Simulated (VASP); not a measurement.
A run of VASP 6.6.1:

POSCAR

```
Te2Mo
1.0
    3.7038156058      0.0000000000      0.0000000000
   -1.8519078029      3.2075984055      0.0000000000
    0.0000000000      0.0000000000     31.5341825584
Mo Te
1 2
Direct
    0.3333333333      0.6666666667      0.2854045759
    0.6666666667      0.3333333333      0.3406346220
    0.6666666667      0.3333333333      0.2301745298
```

File INCAR.step1:

```
PREC     = Accurate       # precision mode
ENCUT    = 520            # plane-wave cutoff, eV
ISMEAR   = 0              # smearing method
SIGMA    = 0.01           # smearing width, eV
LREAL    = False          # projectors in reciprocal space
LASPH    = True           # aspherical terms in the spheres
NELM     = 60             # most SCF steps
LDIPOL   = True         
IDIPOL   = 3            
DIPOL    = 0.5 0.5 0.285
NBANDS   = 20             # bands
GGA      = PE             # functional
ALGO     = Normal         # electronic algorithm
EDIFF    = 1E-4           # SCF threshold, eV
LWAVE    = True           # write WAVECAR
LCHARG   = False          # write CHGCAR
```

File INCAR.step2:

```
PREC     = Accurate       # precision mode
ENCUT    = 520            # plane-wave cutoff, eV
EDIFF    = 1E-7           # SCF threshold, eV
ISMEAR   = 0              # smearing method
SIGMA    = 0.01           # smearing width, eV
LREAL    = False          # projectors in reciprocal space
LASPH    = True           # aspherical terms in the spheres
NELM     = 60             # most SCF steps
ALGO     = Normal         # electronic algorithm
ISIF     = 2              # what is computed and relaxed
LWAVE    = False          # write WAVECAR
LCHARG   = True           # write CHGCAR
LDIPOL   = True         
IDIPOL   = 3            
DIPOL    = 0.5 0.5 0.285
METAGGA  = R2SCAN         # meta-GGA
LMIXTAU  = True         
LELF     = True           # ELF
LVHAR    = True         
LVACPOTAV= True         
NBANDS   = 20             # bands
ISTART   = 1
```

The input KPOINTS:

```
regular mesh
0
Gamma
  12 12 1
```

Potentials or basis: VASP PAW PBE potentials, release 64 (Mo_sv, Te).

Command:

```bash
$ cat potpaw_PBE.64/Mo_sv/POTCAR potpaw_PBE.64/Te/POTCAR > POTCAR
$ cp INCAR.step1 INCAR
$ mpirun -np 1 vasp_std > vasp.out
$ cp INCAR.step2 INCAR
$ mpirun -np 1 vasp_std > vasp.out
```

Hardware: 1 thread of Intel(R) Xeon(R) Platinum 8488C (Sapphire Rapids), on a shared host.

Problem. Estimate the wall time of this run.

Solution. It took 17 min on 1 thread of Intel(R) Xeon(R) Platinum 8488C (Sapphire Rapids), with other jobs on the host, peak memory 0.57 GiB. Counts: k points 19.
